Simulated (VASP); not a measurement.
# ZnO (Cmc2_1) in VASP: a series of runs, part 2 of 2

VASP 6.6.1. Earlier steps stand in the parts before.

**3. Single point, PBE**

INCAR

```
PREC = Accurate
ENCUT = 600
EDIFF = 1E-6
ISMEAR = 0
SIGMA = 0.02
LREAL = F
LASPH = T
NELM = 120
ALGO = Normal
ISIF = 2
LWAVE = F
LCHARG = T
GGA = PE
LELF = T
LVHAR = T
NBANDS = 46
GGA_COMPAT = F
```

KPOINTS

```
Automatic mesh
0
Gamma
  8 6 6
```

POSCAR

```
ZnO
1.0
    3.2919766876      0.0000000000      0.0000000000
    0.0000000000      5.2713967538      0.0000000000
    0.0000000000      0.0000000000      5.6810749081
Zn O
4 4
Direct
    0.5000000000      0.0017888488      0.0001146455
    1.0000000000      0.5017888488      0.1665520212
    1.0000000000      0.0017888488      0.5001146455
    0.5000000000      0.5017888488      0.6665520212
    0.5000000000      0.6212111512      0.0004784378
    1.0000000000      0.1212111512      0.1661882289
    1.0000000000      0.6212111512      0.5004784378
    0.5000000000      0.1212111512      0.6661882289
```

Potentials or basis: VASP PAW PBE potentials, release 64 (Zn, O).

Launch:

```
> cat potpaw_PBE.64/Zn/POTCAR potpaw_PBE.64/O/POTCAR > POTCAR
> mpirun -np 1 vasp_std > vasp.out
```

OUTCAR:

```text
PREC = Accurate
   ENCUT = 600
   EDIFF = 1E-6
   ISMEAR = 0
   LREAL = F
   LASPH = T
   NELM = 120
   ISIF = 2
   GGA = PE

 ion  position               nearest neighbor table
   1  0.500  0.002  0.000-   8 2.00   6 2.00   6 2.00   5 2.01
   2  0.000  0.502  0.167-   7 2.00   5 2.00   5 2.00   6 2.01
   3  0.000  0.002  0.500-   6 2.00   8 2.00   8 2.00   7 2.01
   4  0.500  0.502  0.667-   5 2.00   7 2.00   7 2.00   8 2.01
   5  0.500  0.621  0.000-   4 2.00   2 2.00   2 2.00   1 2.01
   6  0.000  0.121  0.166-   3 2.00   1 2.00   1 2.00   2 2.01
   7  0.000  0.621  0.500-   2 2.00   4 2.00   4 2.00   3 2.01
   8  0.500  0.121  0.666-   1 2.00   3 2.00   3 2.00   4 2.01

  LATTYP: Found a simple orthorhombic cell.
 ALAT       =     3.2919766876
 B/A-ratio  =     1.6012861736
 C/A-ratio  =     1.7257336388

  Lattice vectors:

 A1 = (   3.2919766876,   0.0000000000,   0.0000000000)
 A2 = (   0.0000000000,   5.2713967538,   0.0000000000)
 A3 = (   0.0000000000,   0.0000000000,   5.6810749081)

Analysis of symmetry for initial positions (statically):
=====================================================================
 Subroutine PRICEL returns following result:

  LATTYP: Found a base centered orthorhombic cell.
 ALAT       =     3.2919766876
 B/A-ratio  =     1.7257336388
 C/A-ratio  =     1.6012861736

  Lattice vectors:

 A1 = (   1.6459883438,   0.0000000000,   2.8405374540)
 A2 = (   1.6459883438,   0.0000000000,  -2.8405374541)
 A3 = (   0.0000000000,   5.2713967538,   0.0000000000)

   2 primitive cells build up your supercell.

 Routine SETGRP: Setting up the symmetry group for a
 simple orthorhombic supercell.

 Subroutine GETGRP returns: Found  4 space group operations
 (whereof  2 operations were pure point group operations)
 out of a pool of  8 trial point group operations.

The static configuration has the point symmetry C_1h.
[... 147 lines left out ...]
   EFERMI_NEDOS =   21; number of points for ismear=-14 and -15
   IALGO  =     38    algorithm
   IMIX   =      4    mixing-type and parameters
     AMIX     =   0.40;   BMIX     =  1.00
     AMIX_MAG =   1.60;   BMIX_MAG =  1.00
  volume/ion in A,a.u.               =      12.32        83.16
  Fermi-wavevector in a.u.,A,eV,Ry     =   1.474285  2.785994 29.572469  2.173515
  Thomas-Fermi vector in A             =   2.589075
   LORBIT       =      0    0 simple, 1 ext, 2 COOP (PROOUT), +10 PAW based schemes
   GGA     = PE    functional components
   LHFCALC =     F    Hartree Fock is set to
   AEXX    =    0.0000 exact exchange contribution
   IVDW    =     0    specifies the selected vdW correction
   LEPSILON=     F    determine dielectric tensor
   LRPA    =     F    only Hartree local field effects (RPA)
 non-spin polarized calculation
 Gauss-broadening in eV      SIGMA  =   0.02
  energy-cutoff  :      600.00
  volume of cell :       98.59
 maximum number of plane-waves:      3326
 NGX is ok and might be reduce to    28
   NGX = 13   NGY = 21   NGZ = 23

 number of electron      72.0000072 magnetization

 Free energy of the ion-electron system (eV)
  ---------------------------------------------------
  ext. energy  EPLUGINS =         0.00000000
  ---------------------------------------------------
  free energy    TOTEN  =       -35.72805475 eV

  energy without entropy =      -35.72805475  energy(sigma->0) =      -35.72805475

 E-fermi :   1.0139     XC(G=0): -10.7258

 val. band max:        0.8960098951   @ k =   0.0000   0.0000   0.0000
 cond. band min:       1.6279608691   @ k =   0.0000   0.0000   0.0000
 fundamental gap:      0.7319509740
 Fermi energy:         1.0138891085

 k-point     1 :       0.0000    0.0000    0.0000
  band No.  band energies     occupation
      1     -16.9235      2.00000
      2     -16.2872      2.00000
      3     -16.2483      2.00000
      4     -16.0792      2.00000
      5      -4.8292      2.00000
      6      -4.6486      2.00000
[... 1165 lines left out ...]
     45      11.3936      0.00000
     46      11.7252      0.00000

 [... further k-points ...]
[... 5 lines left out ...]
  --------------------------------------------------------------------------------------
  -------------------------------------------------------------------------------------
  Total        0.2058007      0.6900045      0.3784567      0.0000000      0.0000000      0.0000000
  in kB        3.3446028     11.2137155      6.1505473      0.0000000      0.0000000      0.0000000
  external PRESSURE =       6.9029552 kB  Pullay stress =       0.0000000 kB

 VOLUME and BASIS-vectors are now :
 -----------------------------------------------------------------------------
  energy-cutoff  :      600.00
  volume of cell :       98.59
      direct lattice vectors                 reciprocal lattice vectors
     3.291976688  0.000000000  0.000000000     0.303768858  0.000000000  0.000000000
     0.000000000  5.271396754  0.000000000     0.000000000  0.189703042  0.000000000
     0.000000000  0.000000000  5.681074908     0.000000000  0.000000000  0.176023027

 POSITION                                       TOTAL-FORCE (eV/Angst)
 -----------------------------------------------------------------------------------
      1.64599      0.00943      0.00065        -0.000000     -0.000440      0.000636
      0.00000      2.64513      0.94619         0.000000     -0.000440     -0.000636
      0.00000      0.00943      2.84119         0.000000     -0.000440      0.000636
      1.64599      2.64513      3.78673         0.000000     -0.000440     -0.000636
      1.64599      3.27465      0.00272         0.000000      0.000440     -0.000361
      0.00000      0.63895      0.94413         0.000000      0.000440      0.000361
      0.00000      3.27465      2.84326         0.000000      0.000440     -0.000361
      1.64599      0.63895      3.78467         0.000000      0.000440      0.000361
 -----------------------------------------------------------------------------------
    total drift:                                0.000000     -0.007898      0.000058

  FREE ENERGIE OF THE ION-ELECTRON SYSTEM (eV)
  ---------------------------------------------------
  free  energy   TOTEN  =       -35.7280547481 eV

  energy  without entropy=      -35.7280547481  energy(sigma->0) =      -35.72805475
```

OSZICAR:

```text
N       E                     dE             d eps       ncg     rms          rms(c)
DAV:   1     0.797922194605E+03    0.79792E+03   -0.37837E+04  7360   0.248E+03
DAV:   2     0.889466386075E+02   -0.70898E+03   -0.67097E+03  7416   0.569E+02
DAV:   3    -0.351720857992E+02   -0.12412E+03   -0.12125E+03  7910   0.210E+02
DAV:   4    -0.421455559471E+02   -0.69735E+01   -0.69209E+01  8668   0.520E+01
DAV:   5    -0.422107678322E+02   -0.65212E-01   -0.65190E-01  7874   0.531E+00    0.199E+01
DAV:   6    -0.353770064524E+02    0.68338E+01   -0.19144E+01 11836   0.707E+01    0.119E+01
DAV:   7    -0.358104181711E+02   -0.43341E+00   -0.61697E+00  7546   0.195E+01    0.727E+00
DAV:   8    -0.358654453316E+02   -0.55027E-01   -0.16039E+00 10260   0.960E+00    0.268E+00
DAV:   9    -0.357193566891E+02    0.14609E+00   -0.35981E-01 11196   0.847E+00    0.535E-01
DAV:  10    -0.357281738501E+02   -0.88172E-02   -0.13724E-01  7638   0.197E+00    0.231E-01
DAV:  11    -0.357279685576E+02    0.20529E-03   -0.31950E-03  8696   0.505E-01    0.511E-02
DAV:  12    -0.357280315915E+02   -0.63034E-04   -0.49256E-04  9006   0.449E-01    0.249E-02
DAV:  13    -0.357280910372E+02   -0.59446E-04   -0.15802E-04 10440   0.136E-01    0.529E-02
DAV:  14    -0.357280568578E+02    0.34179E-04   -0.73316E-05  8744   0.662E-02    0.161E-02
DAV:  15    -0.357280545959E+02    0.22619E-05   -0.28677E-05  8192   0.334E-02    0.233E-03
DAV:  16    -0.357280547481E+02   -0.15221E-06   -0.63024E-07  4548   0.807E-03
   1 F= -.35728055E+02 E0= -.35728055E+02  d E =-.322079E-19
```

Run time: 6.8 min. Hardware: 1 thread of Oxide Virtual Turin-like, shared host; peak memory 0.42 GiB.

Results:

```yaml
Free_energy: -35.7281 eV
Pressure: 0.7 GPa
Band_gap_on_the_k_mesh: 0.73 eV
```

Stress tensor (GPa, compression positive):
```
0.33 0.00 0.00
0.00 1.12 0.00
0.00 0.00 0.62
```

Caveat: semilocal functionals underestimate gaps, and a narrow one can read as zero.

**4. Single point, PBE**

INCAR

```
SYSTEM = ZnO
PREC = Accurate
ENCUT = 600
EDIFF = 1E-6
ISMEAR = 0
SIGMA = 0.02
LREAL = .False.
LASPH = .True.
NELM = 120
ALGO = Normal
ISIF = 2
LWAVE = .False.
LCHARG = .True.
GGA = PE
LELF = .True.
LVHAR = .True.
NBANDS = 46
GGA_COMPAT = .False.
```

KPOINTS

```
regular mesh
0
Gamma
  8 6 6
  0 0 0
```

POSCAR

```
ZnO
1.0
    3.2919766876      0.0000000000      0.0000000000
    0.0000000000      5.2713967538      0.0000000000
    0.0000000000      0.0000000000      5.6844585967
Zn O
4 4
Direct
    0.5000000000      0.0000000000      0.0000000000
    1.0000000000      0.5000000000      0.1666653000
    1.0000000000      0.0000000000      0.4999960000
    0.5000000000      0.5000000000      0.6666614000
    0.5000000000      0.6230000000      0.0000000000
    1.0000000000      0.1230000000      0.1666653000
    1.0000000000      0.6230000000      0.4999960000
    0.5000000000      0.1230000000      0.6666614000
```

Launch:

```
> cat potpaw_PBE.64/Zn/POTCAR potpaw_PBE.64/O/POTCAR > POTCAR
> mpirun -np 1 vasp_std > vasp.out
```

Run time: 8.6 min. Hardware: 1 thread of Oxide Virtual Turin-like, shared host; peak memory 0.41 GiB.

It converged, with:

```yaml
Free_energy: -35.7237 eV
Pressure: 0.6 GPa
Largest_force: 0.123 eV/Å
Band_gap_on_the_k_mesh: 0.73 eV
```

Forces on the atoms (eV/Å):
```
Zn   0.000  0.121  0.018
Zn   0.000  0.121 -0.018
Zn   0.000  0.121  0.018
Zn   0.000  0.121 -0.018
O    0.000 -0.121  0.021
O    0.000 -0.121 -0.021
O    0.000 -0.121  0.021
O    0.000 -0.121 -0.021
```

Stress tensor (GPa, compression positive):
```
-0.33  0.00  0.00
 0.00  2.13  0.00
 0.00  0.00  0.15
```

Levels at points of the mesh, in eV from the valence-band top:
| k point | band 33 | band 34 | band 35 | band 36 | band 37 | band 38 | band 39 | band 40 |
| --- | --- | --- | --- | --- | --- | --- | --- | --- |
| (0.00, 0.00, 0.00) | -0.77 | -0.06 | -0.01 | 0.00 | 0.73 | 5.09 | 5.61 | 6.81 |
| (0.50, 0.00, 0.00) | -1.21 | -1.21 | -1.18 | -1.18 | 5.72 | 5.72 | 7.59 | 7.59 |
| (0.00, 0.50, 0.00) | -0.40 | -0.40 | -0.39 | -0.39 | 3.37 | 3.37 | 5.64 | 5.64 |
| (0.50, 0.50, 0.00) | -1.21 | -1.21 | -1.21 | -1.21 | 6.36 | 6.36 | 6.36 | 6.36 |
| (0.00, 0.00, 0.50) | -0.47 | -0.47 | -0.37 | -0.37 | 3.18 | 3.18 | 6.84 | 6.84 |
| (0.50, 0.00, 0.50) | -1.23 | -1.23 | -0.76 | -0.76 | 5.62 | 5.62 | 6.81 | 6.81 |
| (0.00, 0.50, 0.50) | -0.90 | -0.90 | -0.90 | -0.90 | 4.68 | 4.68 | 4.68 | 4.68 |
| (0.50, 0.50, 0.50) | -1.30 | -1.30 | -1.30 | -1.30 | 5.65 | 5.65 | 5.65 | 5.65 |

Caveat: semilocal functionals underestimate gaps, and a narrow one can read as zero.

**5. Overview**

| cell | k mesh | smearing | gap on the mesh (eV) | pressure (GPa) | largest force (eV/Å) |
| --- | --- | --- | --- | --- | --- |
| a = 3.292, b = 5.271, c = 5.684 Å, 8 atoms, atomic positions A | 6 × 4 × 4 | gaussian 0.1 eV | 0.73 | 0.6 | 0.12 |
| a = 3.292, b = 5.271, c = 5.681 Å, 8 atoms, atomic positions B | 8 × 6 × 6 | gaussian 0.02 eV | 0.73 | 0.7 | - |
| a = 3.292, b = 5.271, c = 5.684 Å, 8 atoms, atomic positions A | 8 × 6 × 6 | gaussian 0.02 eV | 0.73 | 0.6 | 0.12 |

Alike in all rows: task single point; level PBE; potentials or basis VASP PAW PBE potentials, release 64 (Zn, O); no spin polarisation; cutoff (eV) 600.

Caveats: semilocal functionals underestimate gaps, and a narrow one can read as zero.

Absolute energies hang on the potentials; compare differences alone.
